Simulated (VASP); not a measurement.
Input of a VASP 6.6.1 run:

INCAR

```
PREC = Accurate
ENCUT = 520
EDIFF = 1E-7
ISMEAR = -1
SIGMA = 0.01
LREAL = Auto
LASPH = T
NELM = 120
ALGO = Normal
ISIF = 2
LWAVE = F
LCHARG = F
GGA = PE
IBRION = 2
NSW = 90
EDIFFG = -0.02
NELECT = 128.0
GGA_COMPAT = F
NELMIN = 4
```

KPOINTS

```
Automatic mesh
0
Gamma
  1 1 1
```

POSCAR

```
Si16HC16
1.0
   -4.3797050000      4.3797050000     -4.3797050000
    4.3797050000      4.3797050000      4.3797050000
    4.3797050000     -4.3797050000     -4.3797050000
Si C H
16 16 1
Direct
    0.0000000000      0.0000000000      0.7500000000
    0.0000000000      0.2500000000      0.5000000000
    0.0000000000      0.5000000000      0.2500000000
    0.0000000000      0.7500000000      0.0000000000
    0.2500000000      0.0000000000      0.5000000000
    0.2500000000      0.2500000000      0.2500000000
    0.2500000000      0.5000000000      0.0000000000
    0.2500000000      0.7500000000      0.7500000000
    0.5000000000      0.0000000000      0.2500000000
    0.5000000000      0.2500000000      0.0000000000
    0.5000000000      0.5000000000      0.7500000000
    0.5000000000      0.7500000000      0.5000000000
    0.7500000000      0.0000000000      0.0000000000
    0.7500000000      0.2500000000      0.7500000000
    0.7500000000      0.5000000000      0.5000000000
    0.7500000000      0.7500000000      0.2500000000
    0.0000000000      0.0000000000      0.0000000000
    0.0000000000      0.2500000000      0.7500000000
    0.0000000000      0.5000000000      0.5000000000
    0.0000000000      0.7500000000      0.2500000000
    0.2500000000      0.0000000000      0.7500000000
    0.2500000000      0.2500000000      0.5000000000
    0.2500000000      0.5000000000      0.2500000000
    0.2500000000      0.7500000000      0.0000000000
    0.5000000000      0.0000000000      0.5000000000
    0.5000000000      0.2500000000      0.2500000000
    0.5000000000      0.5000000000      0.0000000000
    0.5000000000      0.7500000000      0.7500000000
    0.7500000000      0.0000000000      0.2500000000
    0.7500000000      0.2500000000      0.0000000000
    0.7500000000      0.5000000000      0.7500000000
    0.7500000000      0.7500000000      0.5000000000
    0.6458630000      0.2500000000      0.2500000000
```

Potentials or basis: VASP PAW PBE potentials, release 64 (Si, C, H).

The run is started by

```sh
$ cat potpaw_PBE.64/Si/POTCAR potpaw_PBE.64/C/POTCAR potpaw_PBE.64/H/POTCAR > POTCAR
$ mpirun -np 1 vasp_gam > vasp.out
```

Problem. What does it give for the energy gained by relaxing?

Solution. 19.2 meV/atom.

Forces on the atoms (eV/Å):
```
Si  -0.003  0.003  0.001
Si   0.001 -0.001  0.001
Si   0.001 -0.001  0.001
Si  -0.003 -0.001 -0.003
Si  -0.003 -0.001 -0.003
Si   0.003 -0.003  0.003
Si  -0.003  0.003  0.001
Si   0.003 -0.001  0.001
Si  -0.002 -0.003 -0.002
Si  -0.002  0.002  0.003
Si   0.001  0.003 -0.003
Si   0.001  0.003 -0.003
Si   0.001 -0.001  0.001
Si   0.001 -0.001  0.003
Si   0.003  0.002 -0.002
Si   0.001 -0.003  0.001
C    0.003  0.004 -0.004
C    0.002 -0.002  0.002
C    0.000  0.002 -0.002
C    0.002 -0.002  0.002
C    0.001  0.004  0.003
C   -0.004  0.004  0.003
C   -0.004 -0.003 -0.004
C    0.001 -0.003 -0.004
C   -0.004 -0.003  0.001
C    0.007 -0.007  0.007
C   -0.004 -0.001  0.003
C    0.002 -0.002  0.002
C   -0.002  0.000 -0.002
C   -0.002  0.002  0.000
C    0.003  0.004  0.001
C    0.003 -0.001 -0.004
H   -0.004  0.004 -0.004
```

Caveat: the k points lie up to 1.01 Å⁻¹ apart, too coarse for converged energies, forces and pressures; the cell carries a net charge on a neutralising background, which shifts energy and pressure.

Time and hardware: the PBE relaxation behind this (33 atoms in its input) took 11 min of wall time on one MPI rank of Intel Xeon 8481C. The host was shared with other jobs.
